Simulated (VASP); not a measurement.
# Ir (P6_3/mmc) in VASP: settings compared

Aim: see how the results for Ir move with the level of theory and the settings. Levels: LDA, PBEsol. Tasks: vibrations by perturbation theory, elastic constants.

All numbers are computed with VASP 6.6.1; they aren't measurements. Logs are shortened: lines on timing, memory, paths and dates and some standing lists are left out, and cuts for length are marked.

**1. The cell of the first run**

It takes space group P6_3/mmc (No. 194, hexagonal). The conventional cell has a = 2.751 Å, b = 2.751 Å, c = 4.462 Å, α = 90.00°, β = 90.00°, γ = 120.00°. Ir (site symmetry -6m2) has 12 Ir at 2.74 to 2.75 Å within 3.6 Å.

**2. Vibrations by perturbation theory, LDA**

File INCAR:

```
PREC = Accurate
ENCUT = 520
EDIFF = 1E-8
ISMEAR = -1
SIGMA = 0.05
LREAL = False
LASPH = True
NELM = 60
ALGO = Normal
ISIF = 2
LWAVE = False
LCHARG = False
GGA = CA
NBANDS = 16
IBRION = 8
NSW = 1
```

File KPOINTS:

```
Automatic mesh
0
Gamma
  8 8 5
```

File POSCAR:

```
Ir
1.0
    2.7513778946      0.0000000000      0.0000000000
   -1.3756889473      2.3827631521      0.0000000000
    0.0000000000      0.0000000000      4.4622900000
Ir
2
Direct
    0.3333333333      0.6666666667      0.2500000000
    0.6666666667      0.3333333333      0.7500000000
```

Potentials or basis: VASP PAW LDA potentials, release 64 (Ir).

Launch:

```bash
> cat potpaw_LDA.64/Ir/POTCAR > POTCAR
> mpirun -np 1 vasp_std > vasp.out
```

OUTCAR:

```text
PREC = Accurate
   ENCUT = 520
   EDIFF = 1E-8
   ISMEAR = -1
   LREAL = False
   LASPH = True
   NELM = 60
   ISIF = 2
   GGA = CA
   IBRION = 8
   NSW = 1

 ion  position               nearest neighbor table
   1  0.333  0.667  0.250-   2 2.74   2 2.74   2 2.74   2 2.74   2 2.74   2 2.74
   2  0.667  0.333  0.750-   1 2.74   1 2.74   1 2.74   1 2.74   1 2.74   1 2.74

  LATTYP: Found a hexagonal cell.
 ALAT       =     2.7513778946
 C/A-ratio  =     1.6218382828

  Lattice vectors:

 A1 = (   2.7513778946,   0.0000000000,   0.0000000000)
 A2 = (  -1.3756889473,   2.3827631521,   0.0000000000)
 A3 = (   0.0000000000,   0.0000000000,   4.4622900000)

Analysis of symmetry for initial positions (statically):
=====================================================================
 Subroutine PRICEL returns:
 Original cell was already a primitive cell.

 Routine SETGRP: Setting up the symmetry group for a
 hexagonal supercell.

 Subroutine GETGRP returns: Found 24 space group operations
 (whereof 12 operations were pure point group operations)
 out of a pool of 24 trial point group operations.

The static configuration has the point symmetry D_3d.
 The point group associated with its full space group is D_6h.

Analysis of symmetry for dynamics (positions and initial velocities):
=====================================================================
 Subroutine PRICEL returns:
 Original cell was already a primitive cell.

 Routine SETGRP: Setting up the symmetry group for a
 hexagonal supercell.

 Subroutine GETGRP returns: Found 24 space group operations
 (whereof 12 operations were pure point group operations)
 out of a pool of 24 trial point group operations.

The dynamic configuration has the point symmetry D_3d.
 The point group associated with its full space group is D_6h.

 Subroutine INISYM returns: Found 24 space group operations
 (whereof 12 operations are pure point group operations),
 and found     1 'primitive' translations

[... 622 lines left out ...]
      direct lattice vectors                 reciprocal lattice vectors
     2.751377895  0.000000000  0.000000000     0.363454254  0.209840411  0.000000000
    -1.375688947  2.382763152  0.000000000     0.000000000  0.419680823  0.000000000
     0.000000000  0.000000000  4.462290000     0.000000000  0.000000000  0.224100182

 POSITION                                       TOTAL-FORCE (eV/Angst)
 -----------------------------------------------------------------------------------
     -0.00000      1.58851      1.11557         0.000000     -0.000000      0.000000
      1.37569      0.79425      3.34672        -0.000000      0.000000      0.000000
 -----------------------------------------------------------------------------------
    total drift:                                0.000000     -0.000000     -0.000000

  FREE ENERGIE OF THE ION-ELECTRON SYSTEM (eV)
  ---------------------------------------------------
  free  energy   TOTEN  =       -20.3605787669 eV

  energy  without entropy=      -20.3363289207  energy(sigma->0) =      -20.34845384

[... ionic steps 2 to 3 ...]

--------------------------------------- Ionic step        4  -------------------------------------------

------------------------ aborting loop because EDIFF is reached ----------------------------------------

[... ionic steps 5 to 5 ...]

--------------------------------------- Ionic step        6  -------------------------------------------

 Free energy of the ion-electron system (eV)
  ---------------------------------------------------
  ---------------------------------------------------
  free energy    TOTEN  =        -0.21484252 eV

  energy without entropy =       -0.21484252

------------------------ aborting loop because EDIFF is reached ----------------------------------------

 INTERNAL STRAIN TENSOR  FOR ION    1  DIRECTION 3   (eV/Angst):
 -----------------------------------------------------------------------------
    -0.00021  0.00000  0.00000
     0.00000 -0.00021 -0.00000
     0.00000 -0.00000  0.01105

 INTERNAL STRAIN TENSOR FOR ION    2 for displacements in x,y,z  (eV/Angst):
          X           Y           Z          XY          YZ          ZX
  --------------------------------------------------------------------------------
  x     0.00000     0.00000     0.00000     0.37897     0.00000     0.00000
  y     0.37897    -0.37897     0.00000     0.00000     0.00000     0.00000
  z    -0.00000     0.00000     0.00000     0.00000     0.00000     0.00000

 SECOND DERIVATIVES (NOT SYMMETRIZED)
 ------------------------------------
               1X          1Y          1Z          2X          2Y          2Z
  1X    -4.657637    0.000000    0.000000    4.657637    0.000000    0.000000
  1Y     0.000000   -4.657637    0.000000    0.000000    4.657637    0.000000
  1Z     0.000000    0.000000  -11.641273   -0.000000    0.000000   11.641273
  2X     4.657637    0.000000    0.000000   -4.657637    0.000000    0.000000
  2Y     0.000000    4.657637    0.000000    0.000000   -4.657637    0.000000
  2Z    -0.000000    0.000000   11.641273    0.000000    0.000000  -11.641273

 Eigenvectors and eigenvalues of the dynamical matrix
 ----------------------------------------------------

   1 f  =    5.440849 THz    34.185862 2PiTHz  181.487185 cm-1    22.501533 meV
             X         Y         Z           dx          dy          dz
     -0.000000  1.588509  1.115573     0.000000    0.000000   -0.707107
      1.375689  0.794254  3.346718    -0.000000    0.000000    0.707107
[... 16 lines left out ...]
   5 f  =    0.000000 THz     0.000000 2PiTHz    0.000000 cm-1     0.000000 meV
             X         Y         Z           dx          dy          dz
     -0.000000  1.588509  1.115573    -0.000000    0.000000    0.707107
      1.375689  0.794254  3.346718     0.000000    0.000000    0.707107

   6 f/i=    0.000000 THz     0.000000 2PiTHz    0.000001 cm-1     0.000000 meV
             X         Y         Z           dx          dy          dz
     -0.000000  1.588509  1.115573     0.707107   -0.000000   -0.000000
      1.375689  0.794254  3.346718     0.707107   -0.000000    0.000000

--------------------------------------------------------------------------------------------------------

 ELASTIC MODULI CONTR FROM IONIC RELAXATION (kBar)
 Direction    XX          YY          ZZ          XY          YZ          ZX
 --------------------------------------------------------------------------------
 XX          -1.6887      1.6887      0.0000      0.0000      0.0000      0.0000
 YY           1.6887     -1.6887     -0.0000     -0.0000      0.0000      0.0000
 ZZ           0.0000     -0.0000     -0.0000     -0.0000      0.0000      0.0000
 XY           0.0000     -0.0000     -0.0000     -1.6887      0.0000      0.0000
 YZ           0.0000      0.0000      0.0000      0.0000      0.0000      0.0000
 ZX           0.0000      0.0000      0.0000      0.0000      0.0000      0.0000
 --------------------------------------------------------------------------------
```

OSZICAR:

```text
N       E                     dE             d eps       ncg     rms          rms(c)
DAV:   1     0.143160752363E+03    0.14316E+03   -0.84608E+03   960   0.113E+03
DAV:   2    -0.177076119040E+02   -0.16087E+03   -0.14424E+03   960   0.308E+02
DAV:   3    -0.215491470011E+02   -0.38415E+01   -0.37844E+01  1336   0.573E+01
[... 43 lines left out ...]
RMM:   9    -0.214842180182E+00   -0.54721E-07   -0.15025E-07  2198   0.118E-03    0.159E-04
RMM:  10    -0.214842448418E+00   -0.26824E-06   -0.12449E-07  2172   0.389E-04    0.442E-05
RMM:  11    -0.214842543510E+00   -0.95092E-07   -0.16571E-08  2240   0.122E-04    0.783E-06
RMM:  12    -0.214842517465E+00    0.26045E-07   -0.23349E-08  2252   0.812E-05    0.334E-06
RMM:  13    -0.214842527545E+00   -0.10080E-07   -0.25578E-08  2249   0.677E-05    0.926E-07
RMM:  14    -0.214842523927E+00    0.36180E-08   -0.25354E-08  2309   0.625E-05    0.339E-07
 Linear response finished
```

Wall time 3.5 min (1 thread of Intel Xeon 8259CL, shared host); peak memory 0.21 GiB.

Results:

```
Highest phonon frequency at Γ : 181 cm⁻¹
```

Phonon frequencies in cm⁻¹ (negative: imaginary):
```tsv
q point	frequencies
(0.000, 0.000, 0.000)	0 0 0 115 115 181
```

Caveat: the cell wasn't relaxed at this level first, which shifts response properties; spin-orbit coupling is left out, which moves the levels of the heavy elements.

**3. Elastic constants, PBEsol**

File INCAR:

```
ALGO     = Normal         # electronic algorithm
EDIFF    = 1E-8           # SCF threshold, eV
ENCUT    = 600            # plane-wave cutoff, eV
GGA      = PS             # functional
IBRION   = 6              # ionic algorithm
ISIF     = 3              # what is computed and relaxed
ISMEAR   = -1             # smearing method
LASPH    = True           # aspherical terms in the spheres
LCHARG   = False          # write CHGCAR
LREAL    = False          # projectors in reciprocal space
LWAVE    = False          # write WAVECAR
NELM     = 60             # most SCF steps
NFREE    = 2            
NSW      = 1              # ionic steps
POTIM    = 0.015          # step
PREC     = Accurate       # precision mode
SIGMA    = 0.05           # smearing width, eV
```

File KPOINTS:

```
k-points
0
Gamma
  8 8 5
```

POSCAR is that of step 2.

Potentials or basis: VASP PAW PBE potentials, release 64 (Ir).

Launch:

```bash
> cat potpaw_PBE.64/Ir/POTCAR > POTCAR
> mpirun -np 1 vasp_std > vasp.out
```

OUTCAR:

```text
EDIFF = 1E-8
   ENCUT = 600
   GGA = PS
   IBRION = 6
   ISIF = 3
   ISMEAR = -1
   LASPH = True
   LREAL = False
   NELM = 60
   NFREE = 2
   NSW = 1
   POTIM = 0.015
   PREC = Accurate

 ion  position               nearest neighbor table
   1  0.333  0.667  0.250-   2 2.74   2 2.74   2 2.74   2 2.74   2 2.74   2 2.74
   2  0.667  0.333  0.750-   1 2.74   1 2.74   1 2.74   1 2.74   1 2.74   1 2.74
[... 1250 lines left out ...]
     -0.000000  1.588509  1.115573     0.000000   -0.000000    0.707107
      1.375689  0.794254  3.346718     0.000000    0.000000    0.707107

   6 f/i=    0.000000 THz     0.000000 2PiTHz    0.000001 cm-1     0.000000 meV
             X         Y         Z           dx          dy          dz
     -0.000000  1.588509  1.115573     0.697264   -0.117573   -0.000000
      1.375689  0.794254  3.346718     0.697264   -0.117573    0.000000

--------------------------------------------------------------------------------------------------------

 ELASTIC MODULI CONTR FROM IONIC RELAXATION (kBar)
 Direction    XX          YY          ZZ          XY          YZ          ZX
 --------------------------------------------------------------------------------
 XX          -0.5347      0.5347      0.0000      0.0000      0.0000      0.0000
 YY           0.5347     -0.5347     -0.0000      0.0000      0.0000      0.0000
 ZZ           0.0000     -0.0000     -0.0000      0.0000      0.0000      0.0000
 XY           0.0000      0.0000      0.0000     -0.5347      0.0000      0.0000
 YZ           0.0000      0.0000      0.0000      0.0000      0.0000      0.0000
 ZX           0.0000      0.0000      0.0000      0.0000      0.0000      0.0000
 --------------------------------------------------------------------------------

 TOTAL ELASTIC MODULI (kBar)
 Direction    XX          YY          ZZ          XY          YZ          ZX
 --------------------------------------------------------------------------------
 XX        5438.7613   2246.0245   2368.1784     -0.0000      0.0000      0.0000
 YY        2246.0245   5438.7613   2368.1784      0.0000     -0.0000      0.0000
 ZZ        2368.1784   2368.1784   5373.0906      0.0000     -0.0000      0.0000
 XY           0.0000     -0.0000      0.0000   1596.3684     -0.0000     -0.0000
 YZ           0.0000     -0.0000     -0.0000      0.0000    926.3779      0.0000
 ZX           0.0000      0.0000      0.0000     -0.0000      0.0000    926.3781
 --------------------------------------------------------------------------------
```

stdout:

```text
POSCAR found type information on POSCAR Ir
 POSCAR found :  1 types and       2 ions
 scaLAPACK will be used
 -----------------------------------------------------------------------------
|                                                                             |
|                                                                             |
|     You enforced a specific xc type in the INCAR file but a different       |
|     I HOPE YOU KNOW WHAT YOU ARE DOING!                                     |
[... 32 lines left out ...]
 Finite differences progress:
 bond charge predicted
 Finite differences progress:
 bond charge predicted
 Finite differences progress:
 bond charge predicted
 Finite differences progress:
 bond charge predicted
 Finite differences progress:
 bond charge predicted
 Finite differences progress:
 bond charge predicted
 Finite differences progress:
```

Wall time 3.2 min (1 thread of Intel Xeon 6975P-C (Granite Rapids), shared host); peak memory 0.22 GiB.

Results:

```yaml
Voigt_bulk_modulus: 325 GPa
Highest_phonon_frequency_at_Γ: 185 cm⁻¹
```

Phonon frequencies in cm⁻¹ (negative: imaginary):
| q point | frequencies |
| --- | --- |
| (0.000, 0.000, 0.000) | 0 0 0 112 112 185 |

Elastic tensor in Voigt notation (GPa, in the Cartesian axes of the cell as first typed):
```
534 214 226   0   0   0
214 534 226   0   0   0
226 226 525   0   0   0
  0   0   0  93   0   0
  0   0   0   0  93   0
  0   0   0   0   0 160
```

Clamped-ion elastic tensor (GPa):
```
534 214 226   0   0   0
214 534 226   0   0   0
226 226 525   0   0   0
  0   0   0  93   0   0
  0   0   0   0  93   0
  0   0   0   0   0 160
```

Note on the elastic constants: the pressures along x, y and z are −10.3, −10.3 and −11.8 GPa, from the first "in kB" line of OUTCAR. With IBRION = 6, VASP's tables follow a convention in which the nine constants of the upper-left block (C11, C12, …, C33) lack the cell's pressure, while stability, moduli and sound speeds follow from the slopes of stress against strain, which include it. So each of those nine had the mean of the pressures along its two axes added, and the others, such as C44, are unchanged. For a stress that isn't hydrostatic this is approximate, and the constants may still be off by about 1.6 GPa. That makes C11 534 GPa in place of 544, and the Voigt bulk modulus 325 GPa in place of 336. The table in the OUTCAR excerpt is as VASP printed it.

Caveat: the cell is under stress, which shifts elastic constants; the PAW data sets were made with another functional, which shifts forces and pressure a little; spin-orbit coupling is left out, which moves the levels of the heavy elements.
